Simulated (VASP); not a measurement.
# GaP (P1) in VASP: a series of runs

GaP is run at these levels: r2SCAN; tasks: single point.

Everything below comes from runs of VASP 6.6.1. Logs are shortened: lines on timing, memory, paths and dates and some standing lists are left out, and cuts for length are marked.

**1. The cell of the first run**

The typed cell holds 16 atoms: a = 7.237 Å, b = 7.237 Å, c = 7.237 Å, α = 60.00°, β = 60.00°, γ = 60.00°.

**2. Single point, r2SCAN**

The input, POSCAR:

```
GaP
1.0
    0.0000000000      5.1170706928      5.1170706928
    5.1170706928      0.0000000000      5.1170706928
    5.1170706928      5.1170706928      0.0000000000
Ga P
8 8
Direct
    0.0232352663     -0.0105160752     -0.0091832814
   -0.0264992431     -0.0109891974      0.5001944772
   -0.0013583944      0.4976196642     -0.0287478929
    0.0057087349      0.4996813907      0.4821383460
    0.4892064523     -0.0051494305      0.0359940308
    0.4605945748      0.0179540220      0.4998947940
    0.5303380905      0.4906356880      0.0070785616
    0.5057560576      0.4961452855      0.5246375634
    0.2254071849      0.2264077574      0.2794595943
    0.2252400972      0.2475487591      0.7460441196
    0.2497872468      0.7617092344      0.2322397073
    0.2386150345      0.7274265343      0.7853684737
    0.8004478042      0.2613620331      0.2169792185
    0.7455823320      0.2927816694      0.7584199502
    0.8024501217      0.7295263685      0.2103347920
    0.7417751733      0.8086550389      0.7441267140
```

The input, INCAR.step1:

```
ALGO = Normal
EDIFF = 1E-4
ENCUT = 520
GGA = PE
ISMEAR = -1
LASPH = T
LCHARG = F
LREAL = Auto
LWAVE = T
NBANDS = 86
NELM = 60
PREC = Accurate
SIGMA = 0.146
```

The input, INCAR.step2:

```
ALGO = Normal
EDIFF = 1E-7
ENCUT = 520
ISIF = 2
ISMEAR = -1
ISTART = 1
LASPH = T
LCHARG = F
LMIXTAU = T
LREAL = Auto
LWAVE = F
METAGGA = R2SCAN
NBANDS = 86
NELM = 60
PREC = Accurate
SIGMA = 0.146
```

The input, KPOINTS:

```
k-points
0
Gamma
  2 2 2
```

Potentials or basis: VASP PAW PBE potentials, release 64 (Ga_d, P).

Run with:

```sh
$ cat potpaw_PBE.64/Ga_d/POTCAR potpaw_PBE.64/P/POTCAR > POTCAR
$ cp INCAR.step1 INCAR
$ mpirun -np 1 vasp_std > vasp.out
$ cp INCAR.step2 INCAR
$ mpirun -np 1 vasp_std > vasp.out
```

OUTCAR:

```text
EDIFF = 1E-7
   ENCUT = 520
   ISIF = 2
   ISMEAR = -1
   ISTART = 1
   LASPH = T
   LREAL = Auto
   METAGGA = R2SCAN
   NELM = 60
   PREC = Accurate

 ion  position               nearest neighbor table
   1  0.023  0.989  0.991-  10 2.37  11 2.40  12 2.40  15 2.47  13 2.56  14 2.64
   2  0.974  0.989  0.500-  16 2.13  13 2.39   9 2.51  11 2.55  12 2.82  14 2.91
   3  0.999  0.498  0.971-  13 2.24  15 2.43  12 2.43  10 2.44  16 2.53   9 2.75
   4  0.006  0.500  0.482-  14 2.42  15 2.44   9 2.45  10 2.48  11 2.59  16 2.93
   5  0.489  0.995  0.036-  11 2.44   9 2.44  16 2.48  15 2.55  14 2.84  10 2.84
   6  0.461  0.018  0.500-   9 2.34  10 2.44  12 2.64  16 2.72
   7  0.530  0.491  0.007-  14 2.29  13 2.47  11 2.56  12 2.64  16 2.74   9 2.92
   8  0.506  0.496  0.525-  14 2.44  12 2.52  10 2.73  15 2.75  13 2.79  11 2.81
   9  0.225  0.226  0.279-   6 2.34   5 2.44   4 2.45   2 2.51   3 2.75   7 2.92
  10  0.225  0.248  0.746-   1 2.37   3 2.44   6 2.44   4 2.48   8 2.73   5 2.84
  11  0.250  0.762  0.232-   1 2.40   5 2.44   2 2.55   7 2.56   4 2.59   8 2.81
  12  0.239  0.727  0.785-   1 2.40   3 2.43   8 2.52   6 2.64   7 2.64   2 2.82
  13  0.800  0.261  0.217-   3 2.24   2 2.39   7 2.47   1 2.56   8 2.79
  14  0.746  0.293  0.758-   7 2.29   4 2.42   8 2.44   1 2.64   5 2.84   2 2.91
  15  0.802  0.730  0.210-   3 2.43   4 2.44   1 2.47   5 2.55   8 2.75
  16  0.742  0.809  0.744-   2 2.13   5 2.48   3 2.53   6 2.72   7 2.74   4 2.93

  LATTYP: Found a face centered cubic cell.
 ALAT       =    10.2341413856

  Lattice vectors:

 A1 = (   0.0000000000,   5.1170706928,   5.1170706928)
 A2 = (   5.1170706928,   0.0000000000,   5.1170706928)
 A3 = (   5.1170706928,   5.1170706928,   0.0000000000)

Analysis of symmetry for initial positions (statically):
=====================================================================
 Subroutine PRICEL returns:
 Original cell was already a primitive cell.

 Routine SETGRP: Setting up the symmetry group for a
 face centered cubic supercell.

 Subroutine GETGRP returns: Found  1 space group operations
 (whereof  1 operations were pure point group operations)
 out of a pool of 48 trial point group operations.

The static configuration has the point symmetry C_1 .

Analysis of symmetry for dynamics (positions and initial velocities):
=====================================================================
 Subroutine PRICEL returns:
 Original cell was already a primitive cell.

 Routine SETGRP: Setting up the symmetry group for a
 face centered cubic supercell.

 Subroutine GETGRP returns: Found  1 space group operations
 (whereof  1 operations were pure point group operations)
 out of a pool of 48 trial point group operations.

The dynamic configuration has the point symmetry C_1 .

 Subroutine INISYM returns: Found  1 space group operations
 (whereof  1 operations are pure point group operations),
 and found     1 'primitive' translations

----------------------------------------------------------------------------------------

                                     Primitive cell

  volume of cell :     267.9750

  direct lattice vectors                    reciprocal lattice vectors
     0.000000000  5.117070693  5.117070693    -0.097712154  0.097712154  0.097712154
     5.117070693  0.000000000  5.117070693     0.097712154 -0.097712154  0.097712154
     5.117070693  5.117070693  0.000000000     0.097712154  0.097712154 -0.097712154

  length of vectors
     7.236630773  7.236630773  7.236630773     0.169242415  0.169242415  0.169242415

  position of ions in fractional coordinates (direct lattice)
     0.023235266  0.989483925  0.990816719
     0.973500757  0.989010803  0.500194477
     0.998641606  0.497619664  0.971252107
     0.005708735  0.499681391  0.482138346
     0.489206452  0.994850570  0.035994031
     0.460594575  0.017954022  0.499894794
[... 8 lines left out ...]
     0.802450122  0.729526368  0.210334792
     0.741775173  0.808655039  0.744126714

  ion indices of the primitive-cell ions
   primitive index   ion index
                 1           1
                 2           2
                 3           3
                 4           4
                 5           5
                 6           6
[... 8 lines left out ...]
                15          15
                16          16

----------------------------------------------------------------------------------------

 KPOINTS: k-points

Automatic generation of k-mesh.
 Grid dimensions read from file:
 generate k-points for:    2    2    2

 Generating k-lattice:

  Cartesian coordinates                     Fractional coordinates (reciprocal lattice)
    -0.048856077  0.048856077  0.048856077     0.500000000  0.000000000  0.000000000
     0.048856077 -0.048856077  0.048856077     0.000000000  0.500000000  0.000000000
     0.048856077  0.048856077 -0.048856077     0.000000000  0.000000000  0.500000000

  Length of vectors
     0.084621208  0.084621208  0.084621208

  Shift w.r.t. Gamma in fractional coordinates (k-lattice)
     0.000000000  0.000000000  0.000000000

 Subroutine IBZKPT returns following result:
 ===========================================

 Found      8 irreducible k-points:

 Following reciprocal coordinates:
            Coordinates               Weight
  0.000000  0.000000  0.000000      1.000000
  0.500000  0.000000  0.000000      1.000000
  0.000000  0.500000  0.000000      1.000000
  0.000000  0.000000  0.500000      1.000000
  0.500000  0.500000  0.500000      1.000000
  0.500000  0.500000  0.000000      1.000000
  0.000000  0.500000  0.500000      1.000000
  0.500000  0.000000  0.500000      1.000000
   k-points           NKPTS =      8   k-points in BZ     NKDIM =      8   number of bands    NBANDS=     86
   number of dos      NEDOS =    301   number of ions     NIONS =     16
   total plane-waves  NPLWV = 157464
   dimension x,y,z NGX =    54 NGY =   54 NGZ =   54
   dimension x,y,z NGXF=   108 NGYF=  108 NGZF=  108
   ions per type =               8   8
   NGX,Y,Z   is equivalent  to a cutoff of  12.41, 12.41, 12.41 a.u.
   NGXF,Y,Z  is equivalent  to a cutoff of  24.81, 24.81, 24.81 a.u.
 SYSTEM =  unknown system
   PREC   = accura    normal or accurate (medium, high low for compatibility)
   ISTART =      1    job   : 0-new  1-cont  2-samecut
   ICHARG =      0    charge: 1-file 2-atom 10-const
   ISPIN  =      1    spin polarized calculation?
   LNONCOLLINEAR =      F non collinear calculations
   LSORBIT =      F    spin-orbit coupling
   LASPH  =      T    aspherical Exc in radial PAW
   ENCUT  =  520.0 eV  38.22 Ry    6.18 a.u.  13.46 13.46 13.46*2*pi/ulx,y,z
   NELM   =     60;   NELMIN=  2; NELMDL=  0     # of ELM steps
   EDIFF  = 0.1E-06   stopping-criterion for ELM
   LREAL  =      T    real-space projection
   EDIFFG = 0.1E-05   stopping-criterion for IOM
   NSW    =      0    number of steps for IOM
   IBRION =     -1    ionic relax: 0-MD 1-quasi-New 2-CG
   NFREE  =      0    steps in history (QN), initial steepest desc. (CG)
   ISIF   =      2    stress and relaxation
   ISYM   =      2    0-nonsym 1-usesym 2-fastsym
   POTIM  = 0.5000    time-step for ionic-motion
   TEBEG  =    0.0;   TEEND  =   0.0 temperature during run
   PSTRESS=    0.0 pullay stress
   NELECT =     144.0000    total number of electrons
   NUPDOWN=      -1.0000    fix difference up-down
   EMIN   =  10.00;   EMAX   =-10.00  energy-range for DOS
   EFERMI =   0.00;   METHOD = LEGACY
   ISMEAR =    -1;   SIGMA  =   0.15  broadening in eV -4-tet -1-fermi 0-gaus
   EFERMI_NEDOS =   21; number of points for ismear=-14 and -15
   IALGO  =     38    algorithm
   IMIX   =      4    mixing-type and parameters
     AMIX     =   0.40;   BMIX     =  1.00
     AMIX_MAG =   1.60;   BMIX_MAG =  1.00
  volume/ion in A,a.u.               =      16.75       113.02
  Fermi-wavevector in a.u.,A,eV,Ry     =   1.330958  2.515145 24.102018  1.771448
  Thomas-Fermi vector in A             =   2.460005
   LORBIT       =      0    0 simple, 1 ext, 2 COOP (PROOUT), +10 PAW based schemes
   METAGGA = R2SCAN    functional components
   LHFCALC =     F    Hartree Fock is set to
   AEXX    =    0.0000 exact exchange contribution
   IVDW    =     0    specifies the selected vdW correction
   LEPSILON=     F    determine dielectric tensor
   LRPA    =     F    only Hartree local field effects (RPA)
 non-spin polarized calculation
  energy-cutoff  :      520.00
  volume of cell :      267.97
 maximum number of plane-waves:      7239
 NGX is ok and might be reduce to    54
   NGX = 27   NGY = 27   NGZ = 27

 number of electron     143.9999989 magnetization

 Free energy of the ion-electron system (eV)
  ---------------------------------------------------
  ext. energy  EPLUGINS =         0.00000000
  ---------------------------------------------------
  free energy    TOTEN  =      -160.50304033 eV

  energy without entropy =     -159.88071566  energy(sigma->0) =     -160.19187799

 E-fermi :   6.8410     XC(G=0): -11.8258

 val. band max:        6.8372963263   @ k =   0.5000   0.0000   0.5000
 cond. band min:       6.8510699903   @ k =   0.0000   0.0000   0.5000
 fundamental gap:      0.0137736640
 Fermi energy:         6.8409606831

 k-point     1 :       0.0000    0.0000    0.0000
  band No.  band energies     occupation
      1      -9.1030      2.00000
      2      -8.9938      2.00000
      3      -8.9440      2.00000
      4      -8.8913      2.00000
      5      -8.8353      2.00000
      6      -8.8094      2.00000
[... 76 lines left out ...]
     83      10.0814      0.00000
     84      10.1332      0.00000

 k-point     2 :       0.5000    0.0000    0.0000
  band No.  band energies     occupation
      1      -9.0533      2.00000
      2      -8.9525      2.00000
      3      -8.8932      2.00000
      4      -8.8873      2.00000
      5      -8.8481      2.00000
      6      -8.8379      2.00000
[... 511 lines left out ...]
     83      11.1106      0.00000
     84      11.2693      0.00000

 k-point     8 :       0.5000    0.0000    0.5000
  band No.  band energies     occupation
      1      -9.0636      2.00000
      2      -8.9326      2.00000
      3      -8.9008      2.00000
      4      -8.8542      2.00000
      5      -8.8480      2.00000
      6      -8.8233      2.00000
[... 76 lines left out ...]
     83      11.1364      0.00000
     84      11.1656      0.00000
 [bands above 84 left out]

------------------------ aborting loop because EDIFF is reached ----------------------------------------

  FORCE on cell =-STRESS in cart. coord.  units (eV):
  Direction    XX          YY          ZZ          XY          YZ          ZX
  --------------------------------------------------------------------------------------
  -------------------------------------------------------------------------------------
  Total       10.3236853      9.7569973     12.4391236      0.2171622     -1.0241246      0.2808554
  in kB       61.7235783     58.3354459     74.3714278      1.2983764     -6.1230686      1.6791870
  external PRESSURE =      64.8101507 kB  Pullay stress =       0.0000000 kB

 VOLUME and BASIS-vectors are now :
 -----------------------------------------------------------------------------
  energy-cutoff  :      520.00
  volume of cell :      267.97
      direct lattice vectors                 reciprocal lattice vectors
     0.000000000  5.117070693  5.117070693    -0.097712154  0.097712154  0.097712154
     5.117070693  0.000000000  5.117070693     0.097712154 -0.097712154  0.097712154
     5.117070693  5.117070693  0.000000000     0.097712154  0.097712154 -0.097712154

 POSITION                                       TOTAL-FORCE (eV/Angst)
 -----------------------------------------------------------------------------------
     10.13334      5.18898      5.18216         0.321524     -0.353405     -0.539716
      7.62037      7.54100     10.04231        -0.437245      0.345023      2.738668
      7.51632     10.08009      7.65647         0.225100     -0.124847      1.238982
      5.02404      2.49635      2.58612         0.047244      0.049903      0.174553
      5.27490      2.68749      7.59402        -0.403516      0.006483      0.176653
      2.64987      4.91489      2.44877        -0.126359      0.978359     -0.097029
[... 8 lines left out ...]
      4.80934      5.18249      7.83923         0.834205     -0.308678     -0.230586
      7.94569      7.60346      7.93366         0.548941     -0.545969     -2.118013
 -----------------------------------------------------------------------------------
    total drift:                                0.021724     -0.001168      0.015091

  FREE ENERGIE OF THE ION-ELECTRON SYSTEM (eV)
  ---------------------------------------------------
  free  energy   TOTEN  =      -160.5030403253 eV

  energy  without entropy=     -159.8807156635  energy(sigma->0) =     -160.19187799
```

It took 11 min on 1 thread of Intel Xeon 6975P-C (Granite Rapids), shared host; peak memory 0.48 GiB.

What came out:

```
Free energy            : -160.5030 eV
Pressure               : 6.5 GPa
Largest force          : 2.795 eV/Å
Band gap on the k mesh : zero (band 72 reaches 6.92 eV, above the bottom of band 73 at 6.68 eV)
```

Forces in eV/Å, atoms in the order of the input:
```
Ga   0.322 -0.353 -0.540
Ga  -0.437  0.345  2.739
Ga   0.225 -0.125  1.239
Ga   0.047  0.050  0.175
Ga  -0.404  0.006  0.177
Ga  -0.126  0.978 -0.097
Ga   0.894 -0.401 -0.176
Ga  -0.283 -0.189  0.154
P   -0.639  0.311 -0.315
P   -0.007 -0.249  1.211
P   -0.412  0.773 -0.422
P   -0.883  0.183  0.103
P    0.565 -0.423 -1.481
P   -0.245 -0.053 -0.417
P    0.834 -0.309 -0.231
P    0.549 -0.546 -2.118
```

Levels at points of the mesh, in eV from the Fermi level:
```csv
k point,band 68,band 69,band 70,band 71,band 72,band 73,band 74,band 75,band 76,band 77
"(0.00, 0.00, 0.00)",-0.33,-0.26,-0.19,-0.03,0.08,0.11,0.26,0.42,1.80,2.55
"(0.50, 0.00, 0.00)",-1.57,-0.98,-0.67,-0.40,-0.27,0.03,0.24,0.28,0.67,0.75
"(0.00, 0.50, 0.00)",-1.61,-0.97,-0.67,-0.44,-0.40,-0.16,0.31,0.56,0.67,0.82
"(0.00, 0.00, 0.50)",-1.64,-1.18,-0.57,-0.48,-0.14,0.01,0.09,0.50,0.63,0.95
"(0.50, 0.50, 0.50)",-1.74,-0.93,-0.66,-0.50,-0.22,-0.07,0.24,0.41,0.81,0.86
"(0.50, 0.50, 0.00)",-1.72,-0.64,-0.58,-0.42,-0.12,0.55,0.69,1.74,1.81,1.97
"(0.00, 0.50, 0.50)",-1.76,-0.66,-0.65,-0.24,-0.09,0.30,0.57,1.69,1.84,2.20
"(0.50, 0.00, 0.50)",-1.72,-0.78,-0.65,-0.18,0.00,0.29,0.59,1.87,1.87,2.03
```

Caveat: the k points lie up to 0.53 Å⁻¹ apart; the PAW data sets were made with another functional, which shifts forces and pressure a little.

**3. Single point, r2SCAN**

The input, POSCAR:

```
GaP
1.0
    0.0000000000      5.1170706928      5.1170706928
    5.1170706928      0.0000000000      5.1170706928
    5.1170706928      5.1170706928      0.0000000000
Ga P
8 8
Direct
    0.0311919670     -0.0152211108     -0.0122633639
   -0.0302508035     -0.0114076009      0.4933573624
    0.0002178004      0.5005337338     -0.0453201673
    0.0088450019      0.5000217221      0.4733388779
    0.4855502590     -0.0081546655      0.0516379421
    0.4444871171      0.0232080046      0.5024415636
    0.5408811342      0.4892412379      0.0122257447
    0.5092551298      0.4944040550      0.5346634167
    0.2179222385      0.2057271754      0.2943995873
    0.2187513261      0.2554426308      0.7350476915
    0.2549305214      0.7565899970      0.2285347556
    0.2403466893      0.7099436803      0.7978394760
    0.8100459714      0.2647181525      0.2100321775
    0.7411726802      0.3106996357      0.7638557750
    0.8197396033      0.7250158778      0.1958859981
    0.7192017115      0.8334836972      0.7517111314
```

The input, INCAR.step1:

```
  PREC = Accurate
  ENCUT = 520
  ISMEAR = -1
  SIGMA = 0.146
  LREAL = Auto
  LASPH = T
  NELM = 100
  NBANDS = 86
  GGA = PE
  ALGO = Normal
  EDIFF = 1E-4
  LWAVE = T
  LCHARG = F
```

The input, INCAR.step2:

```
  PREC = Accurate
  ENCUT = 520
  EDIFF = 1E-6
  ISMEAR = -1
  SIGMA = 0.146
  LREAL = Auto
  LASPH = T
  NELM = 100
  ALGO = Normal
  ISIF = 2
  LWAVE = F
  LCHARG = F
  METAGGA = R2SCAN
  LMIXTAU = T
  NBANDS = 86
  ISTART = 1
```

The input, KPOINTS:

```
regular mesh
0
Gamma
  2 2 2
```

Potentials or basis: VASP PAW PBE potentials, release 64 (Ga_d, P).

Run with:

```sh
$ cat potpaw_PBE.64/Ga_d/POTCAR potpaw_PBE.64/P/POTCAR > POTCAR
$ cp INCAR.step1 INCAR
$ mpirun -np 1 vasp_std > vasp.out
$ cp INCAR.step2 INCAR
$ mpirun -np 1 vasp_std > vasp.out
```

It took 11 min on 1 thread of Intel Xeon 6975P-C (Granite Rapids), shared host; peak memory 0.48 GiB.

Results (log left out):

```
Free energy            : -160.0754 eV
Pressure               : 9.0 GPa
Largest force          : 2.337 eV/Å
Band gap on the k mesh : zero (band 72 reaches 6.97 eV, above the bottom of band 73 at 6.74 eV)
```

Forces on the atoms (eV/Å):
```
Ga   0.510 -0.421 -0.373
Ga  -0.671  0.516  2.178
Ga   0.446 -0.334  1.282
Ga  -0.049 -0.039  0.169
Ga  -0.602  0.202  0.238
Ga  -0.173  1.955  0.033
Ga   1.653 -0.526 -0.133
Ga  -0.529 -0.414  0.034
P   -0.439 -0.426  0.025
P   -0.045 -0.111  1.420
P   -0.208  0.799 -0.541
P   -0.833  0.135  0.388
P    0.720 -0.334 -1.840
P   -1.226 -0.013 -0.519
P    1.158 -0.536 -0.336
P    0.288 -0.454 -2.025
```

Stress tensor (GPa, compression positive):
```
 9.78  0.75  0.37
 0.75  8.81 -0.63
 0.37 -0.63  8.54
```

Levels at points of the mesh, in eV from the Fermi level:
```
           k point  band 70  band 71  band 72  band 73  band 74  band 75
(0.00, 0.00, 0.00)    -0.31    -0.08     0.05     0.16     0.48     0.68
(0.50, 0.00, 0.00)    -0.83    -0.55    -0.33     0.02     0.32     0.46
(0.00, 0.50, 0.00)    -0.88    -0.50    -0.46    -0.18     0.51     0.64
(0.00, 0.00, 0.50)    -0.73    -0.62    -0.23    -0.02     0.20     0.64
(0.50, 0.50, 0.50)    -0.77    -0.58    -0.39    -0.03     0.37     0.72
(0.50, 0.50, 0.00)    -0.67    -0.47    -0.04     0.62     0.68     1.51
(0.00, 0.50, 0.50)    -0.82    -0.29     0.00     0.27     0.58     1.48
(0.50, 0.00, 0.50)    -0.70    -0.24     0.03     0.24     0.65     1.64
```

Caveat: the k points lie up to 0.53 Å⁻¹ apart; the PAW data sets were made with another functional, which shifts forces and pressure a little.
